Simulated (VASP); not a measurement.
# NaB4 (P-6) in VASP: relaxation of cell and atoms with PBE

Aim: the relaxation of cell and atoms of NaB4 with PBE.

Everything below comes from runs of VASP 6.6.1. Logs are shortened: lines on timing, memory, paths and dates and some standing lists are left out, and cuts for length are marked.

### Step 1. The cell of the first run

The structure is hexagonal, space group P-6 (No. 174). The conventional cell has a = 3.897 Å, b = 3.897 Å, c = 4.527 Å, α = 90.00°, β = 90.00°, γ = 120.00°. Na (site symmetry -6) has 9 B at 1.80 to 2.25 Å within 2.4 Å. B (site symmetry m) has 3 B at 1.44 to 1.46 Å and 1 Na at 1.80 Å within 1.9 Å. B (site symmetry -6) has 3 B at 1.44 Å within 1.9 Å.

The cell was generated, and may not be a known phase.

### Step 2. Relaxation of cell and atoms, PBE

Contents of INCAR:

```
SYSTEM = NaB4
PREC = Accurate
ENCUT = 500
EDIFF = 1E-7
ISMEAR = 0
SIGMA = 0.2
LREAL = .False.
LASPH = .True.
NELM = 120
ALGO = Normal
ISIF = 3
LWAVE = .False.
LCHARG = .False.
GGA = PE
IBRION = 2
NSW = 36
EDIFFG = -0.08
GGA_COMPAT = .False.
NELMIN = 4
```

Contents of KPOINTS:

```
regular mesh
0
Gamma
  5 5 4
  0 0 0
```

Contents of POSCAR:

```
NaB4
1.0
    3.8967541700      0.0000000000      0.0000000000
   -1.9483770800      3.3746881000      0.0000000000
    0.0000000000      0.0000000000      4.5269488200
Na B
1 4
Direct
    0.0000000000      0.0000000000      0.5000000000
    0.4991947800      0.9110107100      0.5000000000
    0.0889892900      0.5881840700      0.5000000000
    0.4118159300      0.5008052200      0.5000000000
    0.6666666700      0.3333333300      0.5000000000
```

Potentials or basis: VASP PAW PBE potentials, release 64 (Na_pv, B).

On the command line:

```
$ cat potpaw_PBE.64/Na_pv/POTCAR potpaw_PBE.64/B/POTCAR > POTCAR
$ mpirun -np 1 vasp_std > vasp.out
```

OUTCAR:

```text
SYSTEM = NaB4
   PREC = Accurate
   ENCUT = 500
   EDIFF = 1E-7
   ISMEAR = 0
   LREAL = .False.
   LASPH = .True.
   NELM = 120
   ISIF = 3
   GGA = PE
   IBRION = 2
   NSW = 36
   EDIFFG = -0.08
   NELMIN = 4

 ion  position               nearest neighbor table
   1  0.000  0.000  0.500-   3 1.80   4 1.80   2 1.80   3 2.14   2 2.14   4 2.14   5 2.25   5 2.25
                             5 2.25
   2  0.499  0.911  0.500-   5 1.44   4 1.46   3 1.46   1 1.80   1 2.14
   3  0.089  0.588  0.500-   5 1.44   4 1.46   2 1.46   1 1.80   1 2.14
   4  0.412  0.501  0.500-   5 1.44   2 1.46   3 1.46   1 1.80   1 2.14
   5  0.667  0.333  0.500-   2 1.44   3 1.44   4 1.44   1 2.25   1 2.25   1 2.25

  LATTYP: Found a hexagonal cell.
 ALAT       =     3.8967541700
 C/A-ratio  =     1.1617229680

  Lattice vectors:

 A1 = (   3.8967541700,   0.0000000000,   0.0000000000)
 A2 = (  -1.9483770800,   3.3746881000,   0.0000000000)
 A3 = (   0.0000000000,   0.0000000000,   4.5269488200)

Analysis of symmetry for initial positions (statically):
=====================================================================
 Subroutine PRICEL returns:
 Original cell was already a primitive cell.

 Routine SETGRP: Setting up the symmetry group for a
 hexagonal supercell.

 Subroutine GETGRP returns: Found  6 space group operations
 (whereof  6 operations were pure point group operations)
 out of a pool of 24 trial point group operations.

The static configuration has the point symmetry C_3h.

Analysis of symmetry for dynamics (positions and initial velocities):
=====================================================================
 Subroutine PRICEL returns:
 Original cell was already a primitive cell.

 Routine SETGRP: Setting up the symmetry group for a
 hexagonal supercell.

 Subroutine GETGRP returns: Found  6 space group operations
 (whereof  6 operations were pure point group operations)
 out of a pool of 24 trial point group operations.

The dynamic configuration has the point symmetry C_3h.

 Subroutine INISYM returns: Found  6 space group operations
 (whereof  6 operations are pure point group operations),
 and found     1 'primitive' translations

----------------------------------------------------------------------------------------

                                     Primitive cell

  volume of cell :      59.5309

  direct lattice vectors                    reciprocal lattice vectors
     3.896754170  0.000000000  0.000000000     0.256623835  0.148161840  0.000000000
    -1.948377080  3.374688100  0.000000000     0.000000000  0.296323681  0.000000000
     0.000000000  0.000000000  4.526948820     0.000000000  0.000000000  0.220899339

  length of vectors
     3.896754170  3.896754164  4.526948820     0.296323681  0.296323681  0.220899339

  position of ions in fractional coordinates (direct lattice)
     0.000000000  0.000000000  0.500000000
     0.499194780  0.911010710  0.500000000
     0.088989290  0.588184070  0.500000000
     0.411815930  0.500805220  0.500000000
     0.666666670  0.333333330  0.500000000

  ion indices of the primitive-cell ions
   primitive index   ion index
                 1           1
                 2           2
                 3           3
                 4           4
                 5           5

----------------------------------------------------------------------------------------

 KPOINTS: regular mesh

Automatic generation of k-mesh.
 Grid dimensions read from file:
 generate k-points for:    5    5    4

 Generating k-lattice:

  Cartesian coordinates                     Fractional coordinates (reciprocal lattice)
     0.051324767  0.029632368  0.000000000     0.200000000  0.000000000  0.000000000
     0.000000000  0.059264736  0.000000000     0.000000000  0.200000000  0.000000000
     0.000000000  0.000000000  0.055224835     0.000000000  0.000000000  0.250000000

  Length of vectors
     0.059264736  0.059264736  0.055224835

  Shift w.r.t. Gamma in fractional coordinates (k-lattice)
     0.000000000  0.000000000  0.000000000

 Subroutine IBZKPT returns following result:
 ===========================================

 Found     15 irreducible k-points:

 Following reciprocal coordinates:
            Coordinates               Weight
  0.000000  0.000000  0.000000      1.000000
  0.200000  0.000000  0.000000      6.000000
  0.400000 -0.000000  0.000000      6.000000
  0.200000  0.200000  0.000000      6.000000
  0.400000  0.200000  0.000000      6.000000
  0.000000  0.000000  0.250000      2.000000
  0.200000  0.000000  0.250000     12.000000
  0.400000 -0.000000  0.250000     12.000000
  0.200000  0.200000  0.250000     12.000000
  0.400000  0.200000  0.250000     12.000000
  0.000000  0.000000  0.500000      1.000000
  0.200000  0.000000  0.500000      6.000000
  0.400000 -0.000000  0.500000      6.000000
  0.200000  0.200000  0.500000      6.000000
  0.400000  0.200000  0.500000      6.000000
   k-points           NKPTS =     15   k-points in BZ     NKDIM =     15   number of bands    NBANDS=     13
   number of dos      NEDOS =    301   number of ions     NIONS =      5
   total plane-waves  NPLWV =  28224
   dimension x,y,z NGX =    28 NGY =   28 NGZ =   36
   dimension x,y,z NGXF=    56 NGYF=   56 NGZF=   72
   ions per type =               1   4
   NGX,Y,Z   is equivalent  to a cutoff of  11.95, 11.95, 13.22 a.u.
   NGXF,Y,Z  is equivalent  to a cutoff of  23.89, 23.89, 26.44 a.u.
 SYSTEM =  NaB4
   PREC   = accura    normal or accurate (medium, high low for compatibility)
   ISTART =      0    job   : 0-new  1-cont  2-samecut
   ICHARG =      2    charge: 1-file 2-atom 10-const
   ISPIN  =      1    spin polarized calculation?
   LNONCOLLINEAR =      F non collinear calculations
   LSORBIT =      F    spin-orbit coupling
   LASPH  =      T    aspherical Exc in radial PAW
   ENCUT  =  500.0 eV  36.75 Ry    6.06 a.u.   7.10  7.10  8.25*2*pi/ulx,y,z
   NELM   =    120;   NELMIN=  4; NELMDL= -5     # of ELM steps
   EDIFF  = 0.1E-06   stopping-criterion for ELM
   LREAL  =      F    real-space projection
   EDIFFG = -.8E-01   stopping-criterion for IOM
   NSW    =     36    number of steps for IOM
   IBRION =      2    ionic relax: 0-MD 1-quasi-New 2-CG
   NFREE  =      1    steps in history (QN), initial steepest desc. (CG)
   ISIF   =      3    stress and relaxation
   ISYM   =      2    0-nonsym 1-usesym 2-fastsym
   POTIM  = 0.5000    time-step for ionic-motion
   TEBEG  =    0.0;   TEEND  =   0.0 temperature during run
   PSTRESS=    0.0 pullay stress
   NELECT =      19.0000    total number of electrons
   NUPDOWN=      -1.0000    fix difference up-down
   EMIN   =  10.00;   EMAX   =-10.00  energy-range for DOS
   EFERMI =   0.00;   METHOD = LEGACY
   ISMEAR =     0;   SIGMA  =   0.20  broadening in eV -4-tet -1-fermi 0-gaus
   EFERMI_NEDOS =   21; number of points for ismear=-14 and -15
   IALGO  =     38    algorithm
   IMIX   =      4    mixing-type and parameters
     AMIX     =   0.40;   BMIX     =  1.00
     AMIX_MAG =   1.60;   BMIX_MAG =  1.00
  volume/ion in A,a.u.               =      11.91        80.35
  Fermi-wavevector in a.u.,A,eV,Ry     =   1.118782  2.114191 17.030033  1.251672
  Thomas-Fermi vector in A             =   2.255415
   LORBIT       =      0    0 simple, 1 ext, 2 COOP (PROOUT), +10 PAW based schemes
   GGA     = PE    functional components
   LHFCALC =     F    Hartree Fock is set to
   AEXX    =    0.0000 exact exchange contribution
   IVDW    =     0    specifies the selected vdW correction
   LEPSILON=     F    determine dielectric tensor
   LRPA    =     F    only Hartree local field effects (RPA)
 conjugate gradient relaxation of ions
 non-spin polarized calculation
 Gauss-broadening in eV      SIGMA  =   0.20
  energy-cutoff  :      500.00
  volume of cell :       59.53
 maximum number of plane-waves:      1526
   NGX = 15   NGY = 15   NGZ = 17

--------------------------------------- Ionic step        1  -------------------------------------------

 number of electron      19.0000010 magnetization

 Free energy of the ion-electron system (eV)
  ---------------------------------------------------
  ext. energy  EPLUGINS =         0.00000000
  ---------------------------------------------------
  free energy    TOTEN  =       -15.48412926 eV

  energy without entropy =      -15.42405820  energy(sigma->0) =      -15.45409373

 E-fermi :   1.6502     XC(G=0):  -8.3992

 val. band max:        1.5949931486   @ k =   0.4000  -0.0000   0.0000
 cond. band min:       1.6503208399   @ k =   0.4000  -0.0000   0.5000
 fundamental gap:      0.0553276913
 Fermi energy:         1.6502275627

 k-point     1 :       0.0000    0.0000    0.0000
  band No.  band energies     occupation
      1     -21.8118      2.00000
      2     -21.8118      2.00000
      3     -21.3419      2.00000
      4     -10.7786      2.00000
      5      -5.9881      2.00000
      6      -2.7538      2.00000
      7      -2.7538      2.00000
      8      -2.5597      2.00000
      9       0.3478      2.00000
     10       0.3478      2.00000
     11       4.7578      0.00000
     12       7.5214      0.00000
     13       7.7758      0.00000
[... 332 lines left out ...]
  FREE ENERGIE OF THE ION-ELECTRON SYSTEM (eV)
  ---------------------------------------------------
  free  energy   TOTEN  =       -23.9745373260 eV

  energy  without entropy=      -23.9202242589  energy(sigma->0) =      -23.94738079

[... ionic steps 4 to 8 ...]

--------------------------------------- Ionic step        9  -------------------------------------------

 number of electron      18.9999974 magnetization

------------------------ aborting loop because EDIFF is reached ----------------------------------------

  FORCE on cell =-STRESS in cart. coord.  units (eV):
  Direction    XX          YY          ZZ          XY          YZ          ZX
  --------------------------------------------------------------------------------------
  -------------------------------------------------------------------------------------
  Total       -0.6496558     -0.6496558      0.0050538     -0.0000001     -0.0000000      0.0000000
  in kB      -11.8505650    -11.8505650      0.0921879     -0.0000021     -0.0000000      0.0000000
  external PRESSURE =      -7.8696474 kB  Pullay stress =       0.0000000 kB
[... 63 lines left out ...]
  energy  without entropy=      -24.1433133204  energy(sigma->0) =      -24.17106042

--------------------------------------- Ionic step       11  -------------------------------------------

 number of electron      18.9999968 magnetization

 Free energy of the ion-electron system (eV)
  ---------------------------------------------------
  ext. energy  EPLUGINS =         0.00000000
  ---------------------------------------------------
  free energy    TOTEN  =       -24.19922202 eV

  energy without entropy =      -24.14368128  energy(sigma->0) =      -24.17145165

 E-fermi :  -0.0537     XC(G=0):  -7.4484

 val. band max:       -0.3824146286   @ k =   0.4000   0.2000   0.5000
 cond. band min:      -0.0193886017   @ k =   0.2000   0.2000   0.0000
 fundamental gap:      0.3630260269
 Fermi energy:        -0.0536996233

 k-point     1 :       0.0000    0.0000    0.0000
  band No.  band energies     occupation
      1     -22.5672      2.00000
      2     -22.5429      2.00000
      3     -22.5429      2.00000
      4     -10.5110      2.00000
      5      -6.6393      2.00000
      6      -3.8284      2.00000
      7      -3.8284      2.00000
      8      -2.0873      2.00000
      9      -1.6858      2.00000
     10      -1.6858      2.00000
     11       3.5213      0.00000
     12       4.0326      0.00000
     13       5.0491      0.00000
[... 254 lines left out ...]
  FREE ENERGIE OF THE ION-ELECTRON SYSTEM (eV)
  ---------------------------------------------------
  free  energy   TOTEN  =       -24.1992220233 eV

  energy  without entropy=      -24.1436812773  energy(sigma->0) =      -24.17145165

 reached required accuracy - stopping structural energy minimisation
```

Wall time 98 s (1 thread of Intel Xeon 8481C, shared host); peak memory 0.16 GiB.

Results:

| Quantity | Value |
| --- | --- |
| Free energy | -24.1992 eV |
| Relaxed volume | 17.44 Å³/atom |
| Relaxed cell | a = 4.718 Å, b = 4.718 Å, c = 4.525 Å, α = 90.00°, β = 90.00°, γ = 120.00° |
| Space group after relaxing (to 0.1 Å) | P-6m2 (No. 187) |
| Energy gained by relaxing | 1743.0 meV/atom |
| Ionic steps | 11 |
| Pressure after relaxing | 0.0 GPa |
| Largest force after relaxing | 0.045 eV/Å |
| Band gap on the k mesh | zero (an odd number of electrons rules out a gap without spin polarisation) |

Forces on the atoms (eV/Å):
```
Na   0.000  0.000  0.000
B    0.009  0.044  0.000
B   -0.043 -0.014  0.000
B    0.034 -0.030  0.000
B    0.000  0.000  0.000
```

Step by step:
| step | energy change (eV) | largest force (eV/Å) | pressure (GPa) | volume (Å³) |
| --- | --- | --- | --- | --- |
| 1 | 0.0000 | 3.2883 | 83.86 | 59.53 |
| 2 | -4.2336 | 1.8119 | -17.59 | 125.29 |
| 3 | -8.4904 | 1.7134 | -3.23 | 89.38 |
| 4 | -8.5105 | 1.7100 | -1.80 | 88.03 |
| 5 | -8.5133 | 1.7088 | -0.81 | 87.15 |
| 6 | -8.6417 | 1.3738 | 1.52 | 86.83 |
| 7 | -8.6615 | 0.8009 | 0.73 | 86.92 |
| 8 | -8.7108 | 0.1577 | -0.56 | 87.69 |
| 9 | -8.7121 | 0.0853 | -0.79 | 87.83 |
| 10 | -8.7147 | 0.0882 | 0.24 | 86.99 |
| 11 | -8.7151 | 0.0449 | -0.04 | 87.22 |

Final structure:
```xyz
5
Lattice="4.7177 0.0000 0.0000 -2.3589 4.0857 0.0000 0.0000 0.0000 4.5250" Properties=species:S:1:pos:R:3 pbc="T T T"
Na    0.0000    0.0000    2.2625
B    -0.0007    3.6793    2.2625
B    -0.8271    2.2454    2.2625
B     0.8279    2.2466    2.2625
B     2.3589    1.3619    2.2625
```

Levels at points of the mesh, in eV from the Fermi level:
```tsv
k point	band 5	band 6	band 7	band 8	band 9	band 10	band 11	band 12	band 13
(0.00, 0.00, 0.00)	-6.59	-3.77	-3.77	-2.03	-1.63	-1.63	3.57	4.09	5.10
(0.00, 0.00, 0.50)	-6.53	-3.71	-3.71	-2.95	-1.57	-1.57	3.50	4.45	4.45
```

Caveat: the k points lie up to 0.35 Å⁻¹ apart in the final cell, too coarse for converged energies and pressures of a metal; the volume moved by over 15 % at a fixed basis, so the end points are rough; an odd number of electrons without spin polarisation forces a metal; a magnetic or distorted state may lie lower; the relaxation stopped at a loose force limit of 0.08 eV/Å, so its end isn't a converged minimum.

The gap in the log of VASP goes by the Fermi energy; the results here count the filled bands.